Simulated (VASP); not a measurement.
# CoSi2 (Fm-3m) in VASP: single point with PBE

Aim: the single point of CoSi2 with PBE.

All numbers are computed with VASP 6.6.1; they aren't measurements. Logs are shortened: lines on timing, memory, paths and dates and some standing lists are left out, and cuts for length are marked.

## Step 1: The cell of the first run

It takes space group Fm-3m (No. 225, cubic). Conventional cell: a = 5.360 Å, b = 5.360 Å, c = 5.360 Å, α = 90.00°, β = 90.00°, γ = 90.00°. Within 3.1 Å of Co (site symmetry m-3m) lie 8 Si at 2.32 Å. Si (site symmetry -43m) has 4 Co at 2.32 Å and 6 Si at 2.68 Å within 3.1 Å.

## Step 2: Single point, PBE

Contents of INCAR:

```
PREC = Accurate
ENCUT = 520
EDIFF = 1E-7
ISMEAR = 1
SIGMA = 0.1
LREAL = False
LASPH = True
NELM = 60
ALGO = Normal
ISIF = 2
LWAVE = False
LCHARG = True
GGA = PE
LELF = True
LVHAR = True
NBANDS = 46
```

Contents of KPOINTS:

```
regular mesh
0
Gamma
  10 10 10
```

Contents of POSCAR:

```
CoSi2
1.0
    5.3596335684      0.0000000000      0.0000000000
    0.0000000000      5.3596335684      0.0000000000
    0.0000000000      0.0000000000      5.3596335684
Co Si
4 8
Direct
    0.0000000000      0.0000000000      0.0000000000
    0.0000000000      0.5000000000      0.5000000000
    0.5000000000      0.0000000000      0.5000000000
    0.5000000000      0.5000000000      0.0000000000
    0.2500000000      0.2500000000      0.2500000000
    0.7500000000      0.7500000000      0.7500000000
    0.2500000000      0.7500000000      0.7500000000
    0.7500000000      0.2500000000      0.2500000000
    0.7500000000      0.2500000000      0.7500000000
    0.2500000000      0.7500000000      0.2500000000
    0.7500000000      0.7500000000      0.2500000000
    0.2500000000      0.2500000000      0.7500000000
```

Potentials or basis: VASP PAW PBE potentials, release 64 (Co, Si).

Started as:

```console
cat potpaw_PBE.64/Co/POTCAR potpaw_PBE.64/Si/POTCAR > POTCAR
mpirun -np 1 vasp_std > vasp.out
```

OUTCAR:

```text
PREC = Accurate
   ENCUT = 520
   EDIFF = 1E-7
   ISMEAR = 1
   LREAL = False
   LASPH = True
   NELM = 60
   ISIF = 2
   GGA = PE

 ion  position               nearest neighbor table
   1  0.000  0.000  0.000-   5 2.32   6 2.32   7 2.32   8 2.32   9 2.32  10 2.32  11 2.32  12 2.32

   2  0.000  0.500  0.500-   5 2.32   6 2.32   7 2.32   8 2.32   9 2.32  10 2.32  11 2.32  12 2.32

   3  0.500  0.000  0.500-   5 2.32   6 2.32   7 2.32   8 2.32   9 2.32  10 2.32  11 2.32  12 2.32

   4  0.500  0.500  0.000-   5 2.32   6 2.32   7 2.32   8 2.32   9 2.32  10 2.32  11 2.32  12 2.32

   5  0.250  0.250  0.250-   1 2.32   2 2.32   3 2.32   4 2.32   8 2.68  10 2.68  12 2.68  12 2.68
                            10 2.68   8 2.68
   6  0.750  0.750  0.750-   1 2.32   2 2.32   3 2.32   4 2.32   7 2.68   9 2.68  11 2.68  11 2.68
                             9 2.68   7 2.68
   7  0.250  0.750  0.750-   1 2.32   2 2.32   3 2.32   4 2.32   6 2.68  10 2.68  12 2.68  10 2.68
                            12 2.68   6 2.68
   8  0.750  0.250  0.250-   1 2.32   2 2.32   3 2.32   4 2.32   5 2.68   9 2.68  11 2.68   9 2.68
                            11 2.68   5 2.68
   9  0.750  0.250  0.750-   1 2.32   2 2.32   3 2.32   4 2.32   6 2.68   8 2.68  12 2.68   8 2.68
                             6 2.68  12 2.68
  10  0.250  0.750  0.250-   1 2.32   2 2.32   3 2.32   4 2.32   5 2.68   7 2.68  11 2.68   7 2.68
                             5 2.68  11 2.68
  11  0.750  0.750  0.250-   1 2.32   2 2.32   3 2.32   4 2.32   6 2.68   8 2.68  10 2.68   6 2.68
                             8 2.68  10 2.68
  12  0.250  0.250  0.750-   1 2.32   2 2.32   3 2.32   4 2.32   5 2.68   7 2.68   9 2.68   5 2.68
                             7 2.68   9 2.68

  LATTYP: Found a simple cubic cell.
 ALAT       =     5.3596335684

  Lattice vectors:

 A1 = (   5.3596335684,   0.0000000000,   0.0000000000)
 A2 = (   0.0000000000,   5.3596335684,   0.0000000000)
 A3 = (   0.0000000000,   0.0000000000,   5.3596335684)

Analysis of symmetry for initial positions (statically):
=====================================================================
 Subroutine PRICEL returns following result:

  LATTYP: Found a face centered cubic cell.
 ALAT       =     5.3596335684

  Lattice vectors:

 A1 = (   2.6798167842,  -2.6798167842,   0.0000000000)
 A2 = (   2.6798167842,   0.0000000000,   2.6798167842)
 A3 = (   0.0000000000,  -2.6798167842,   2.6798167842)

   4 primitive cells build up your supercell.

 Routine SETGRP: Setting up the symmetry group for a
 simple cubic supercell.

 Subroutine GETGRP returns: Found 48 space group operations
 (whereof 48 operations were pure point group operations)
 out of a pool of 48 trial point group operations.

The static configuration has the point symmetry O_h .

Analysis of symmetry for dynamics (positions and initial velocities):
=====================================================================
 Subroutine PRICEL returns following result:

  LATTYP: Found a face centered cubic cell.
 ALAT       =     5.3596335684

  Lattice vectors:

 A1 = (   2.6798167842,  -2.6798167842,   0.0000000000)
 A2 = (   2.6798167842,   0.0000000000,   2.6798167842)
 A3 = (   0.0000000000,  -2.6798167842,   2.6798167842)

   4 primitive cells build up your supercell.

 Routine SETGRP: Setting up the symmetry group for a
 simple cubic supercell.

 Subroutine GETGRP returns: Found 48 space group operations
 (whereof 48 operations were pure point group operations)
 out of a pool of 48 trial point group operations.

The dynamic configuration has the point symmetry O_h .

 Subroutine INISYM returns: Found 48 space group operations
 (whereof 48 operations are pure point group operations),
 and found     4 'primitive' translations

----------------------------------------------------------------------------------------

                                     Primitive cell

  volume of cell :      38.4898

  direct lattice vectors                    reciprocal lattice vectors
     2.679816784 -2.679816784  0.000000000     0.186579920 -0.186579920 -0.186579920
     2.679816784  0.000000000  2.679816784     0.186579920  0.186579920  0.186579920
     0.000000000 -2.679816784  2.679816784    -0.186579920 -0.186579920  0.186579920

  length of vectors
     3.789833241  3.789833241  3.789833241     0.323165900  0.323165900  0.323165900

  position of ions in fractional coordinates (direct lattice)
     0.000000000  0.000000000  0.000000000
     0.750000000  0.750000000  0.750000000
     0.250000000  0.250000000  0.250000000

  ion indices of the primitive-cell ions
   primitive index   ion index
                 1           1
                 2           5
                 3           6

----------------------------------------------------------------------------------------

 KPOINTS: regular mesh

Automatic generation of k-mesh.
 Grid dimensions read from file:
 generate k-points for:   10   10   10

 Generating k-lattice:

  Cartesian coordinates                     Fractional coordinates (reciprocal lattice)
     0.018657992  0.000000000  0.000000000     0.100000000  0.000000000  0.000000000
     0.000000000  0.018657992  0.000000000     0.000000000  0.100000000  0.000000000
     0.000000000  0.000000000  0.018657992     0.000000000  0.000000000  0.100000000

  Length of vectors
     0.018657992  0.018657992  0.018657992

  Shift w.r.t. Gamma in fractional coordinates (k-lattice)
     0.000000000  0.000000000  0.000000000

 Subroutine IBZKPT returns following result:
 ===========================================

 Found     56 irreducible k-points:

 Following reciprocal coordinates:
            Coordinates               Weight
  0.000000  0.000000  0.000000      1.000000
  0.100000  0.000000  0.000000      6.000000
  0.200000  0.000000  0.000000      6.000000
  0.300000  0.000000  0.000000      6.000000
  0.400000  0.000000  0.000000      6.000000
  0.500000  0.000000  0.000000      3.000000
[... 16 lines left out ...]
  0.200000  0.100000  0.100000     24.000000
  0.300000  0.100000  0.100000     24.000000
 [... further k-points ...]
   k-points           NKPTS =     56   k-points in BZ     NKDIM =     56   number of bands    NBANDS=     46
   number of dos      NEDOS =    301   number of ions     NIONS =     12
   total plane-waves  NPLWV =  64000
   dimension x,y,z NGX =    40 NGY =   40 NGZ =   40
   dimension x,y,z NGXF=    80 NGYF=   80 NGZF=   80
   ions per type =               4   8
   NGX,Y,Z   is equivalent  to a cutoff of  12.41, 12.41, 12.41 a.u.
   NGXF,Y,Z  is equivalent  to a cutoff of  24.81, 24.81, 24.81 a.u.
 SYSTEM =  unknown system
   PREC   = accura    normal or accurate (medium, high low for compatibility)
   ISTART =      0    job   : 0-new  1-cont  2-samecut
   ICHARG =      2    charge: 1-file 2-atom 10-const
   ISPIN  =      1    spin polarized calculation?
   LNONCOLLINEAR =      F non collinear calculations
   LSORBIT =      F    spin-orbit coupling
   LASPH  =      T    aspherical Exc in radial PAW
   ENCUT  =  520.0 eV  38.22 Ry    6.18 a.u.   9.97  9.97  9.97*2*pi/ulx,y,z
   NELM   =     60;   NELMIN=  2; NELMDL= -5     # of ELM steps
   EDIFF  = 0.1E-06   stopping-criterion for ELM
   LREAL  =      F    real-space projection
   EDIFFG = 0.1E-05   stopping-criterion for IOM
   NSW    =      0    number of steps for IOM
   IBRION =     -1    ionic relax: 0-MD 1-quasi-New 2-CG
   NFREE  =      0    steps in history (QN), initial steepest desc. (CG)
   ISIF   =      2    stress and relaxation
   ISYM   =      2    0-nonsym 1-usesym 2-fastsym
   POTIM  = 0.5000    time-step for ionic-motion
   TEBEG  =    0.0;   TEEND  =   0.0 temperature during run
   PSTRESS=    0.0 pullay stress
   NELECT =      68.0000    total number of electrons
   NUPDOWN=      -1.0000    fix difference up-down
   EMIN   =  10.00;   EMAX   =-10.00  energy-range for DOS
   EFERMI =   0.00;   METHOD = LEGACY
   ISMEAR =     1;   SIGMA  =   0.10  broadening in eV -4-tet -1-fermi 0-gaus
   EFERMI_NEDOS =   21; number of points for ismear=-14 and -15
   IALGO  =     38    algorithm
   IMIX   =      4    mixing-type and parameters
     AMIX     =   0.40;   BMIX     =  1.00
     AMIX_MAG =   1.60;   BMIX_MAG =  1.00
  volume/ion in A,a.u.               =      12.83        86.58
  Fermi-wavevector in a.u.,A,eV,Ry     =   1.246740  2.355998 21.148374  1.554362
  Thomas-Fermi vector in A             =   2.380904
   LORBIT       =      0    0 simple, 1 ext, 2 COOP (PROOUT), +10 PAW based schemes
   GGA     = PE    functional components
   LHFCALC =     F    Hartree Fock is set to
   AEXX    =    0.0000 exact exchange contribution
   IVDW    =     0    specifies the selected vdW correction
   LEPSILON=     F    determine dielectric tensor
   LRPA    =     F    only Hartree local field effects (RPA)
 non-spin polarized calculation
 Methfessel and Paxton  Order N= 1 SIGMA  =   0.10
  energy-cutoff  :      520.00
  volume of cell :      153.96
 maximum number of plane-waves:      4224
 NGX is ok and might be reduce to    40
   NGX = 19   NGY = 19   NGZ = 19

 number of electron      67.9999982 magnetization

 Free energy of the ion-electron system (eV)
  ---------------------------------------------------
  ext. energy  EPLUGINS =         0.00000000
  ---------------------------------------------------
  free energy    TOTEN  =       -77.17988687 eV

  energy without entropy =      -77.17967038  energy(sigma->0) =      -77.17981470

 E-fermi :  10.0499     XC(G=0): -11.7369

 val. band max:       10.0485798813   @ k =   0.3000   0.2000   0.0000
 cond. band min:      10.0823519450   @ k =   0.4000   0.4000   0.0000
 fundamental gap:      0.0337720637
 Fermi energy:        10.0499296478

 k-point     1 :       0.0000    0.0000    0.0000
  band No.  band energies     occupation
      1      -3.0435      2.00000
      2       1.0186      2.00000
      3       1.0186      2.00000
      4       1.0186      2.00000
      5       2.8881      2.00000
      6       2.8881      2.00000
[... 1165 lines left out ...]
     45      14.4408      0.00000
     46      15.4631      0.00000

 [... further k-points ...]

------------------------ aborting loop because EDIFF is reached ----------------------------------------

  FORCE on cell =-STRESS in cart. coord.  units (eV):
  Direction    XX          YY          ZZ          XY          YZ          ZX
  --------------------------------------------------------------------------------------
  -------------------------------------------------------------------------------------
  Total       -0.1509526     -0.1509526     -0.1509526     -0.0000000      0.0000000     -0.0000000
  in kB       -1.5708900     -1.5708900     -1.5708900     -0.0000000      0.0000000     -0.0000000
  external PRESSURE =      -1.5708900 kB  Pullay stress =       0.0000000 kB

 VOLUME and BASIS-vectors are now :
 -----------------------------------------------------------------------------
  energy-cutoff  :      520.00
  volume of cell :      153.96
      direct lattice vectors                 reciprocal lattice vectors
     5.359633568  0.000000000  0.000000000     0.186579920  0.000000000  0.000000000
     0.000000000  5.359633568  0.000000000     0.000000000  0.186579920  0.000000000
     0.000000000  0.000000000  5.359633568     0.000000000  0.000000000  0.186579920

 POSITION                                       TOTAL-FORCE (eV/Angst)
 -----------------------------------------------------------------------------------
      0.00000      0.00000      0.00000        -0.000000     -0.000000     -0.000000
      0.00000      2.67982      2.67982        -0.000000      0.000000     -0.000000
      2.67982      0.00000      2.67982        -0.000000     -0.000000      0.000000
      2.67982      2.67982      0.00000         0.000000      0.000000     -0.000000
      1.33991      1.33991      1.33991         0.000000     -0.000000      0.000000
      4.01973      4.01973      4.01973         0.000000     -0.000000     -0.000000
      1.33991      4.01973      4.01973         0.000000     -0.000000      0.000000
      4.01973      1.33991      1.33991         0.000000     -0.000000      0.000000
      4.01973      1.33991      4.01973         0.000000     -0.000000      0.000000
      1.33991      4.01973      1.33991         0.000000      0.000000      0.000000
      4.01973      4.01973      1.33991        -0.000000     -0.000000     -0.000000
      1.33991      1.33991      4.01973         0.000000     -0.000000      0.000000
 -----------------------------------------------------------------------------------
    total drift:                               -0.000000     -0.000000     -0.000000

  FREE ENERGIE OF THE ION-ELECTRON SYSTEM (eV)
  ---------------------------------------------------
  free  energy   TOTEN  =       -77.1798868663 eV

  energy  without entropy=      -77.1796703787  energy(sigma->0) =      -77.17981470
```

It took 12 min on 1 thread of AMD EPYC 7R13, shared host; peak memory 0.4 GiB.

Results:

| Item | Value |
| --- | --- |
| Free energy | -77.1799 eV |
| Pressure | -0.2 GPa |
| Band gap on the k mesh | zero (bands 34 and 35 overlap by 1.44 eV) |

Levels at points of the mesh, in eV from the Fermi level:
```
           k point  band 31  band 32  band 33  band 34  band 35  band 36  band 37  band 38
(0.00, 0.00, 0.00)    -1.31    -1.31    -1.31     0.75     1.58     1.58     1.58     2.94
(0.50, 0.00, 0.00)    -0.30    -0.30    -0.30    -0.30    -0.23    -0.23     1.40     1.40
(0.50, 0.50, 0.00)    -1.06    -1.06     0.29     0.29     0.29     0.29     2.50     2.50
(0.50, 0.50, 0.50)    -0.46    -0.46    -0.46    -0.46    -0.46    -0.46     2.70     2.70
```

Caveat: the run has no spin polarisation. Spin polarisation is off, so any magnetic state and its effect on volume and gap are missing.

The gap in the log of VASP goes by the Fermi energy; the results here count the filled bands.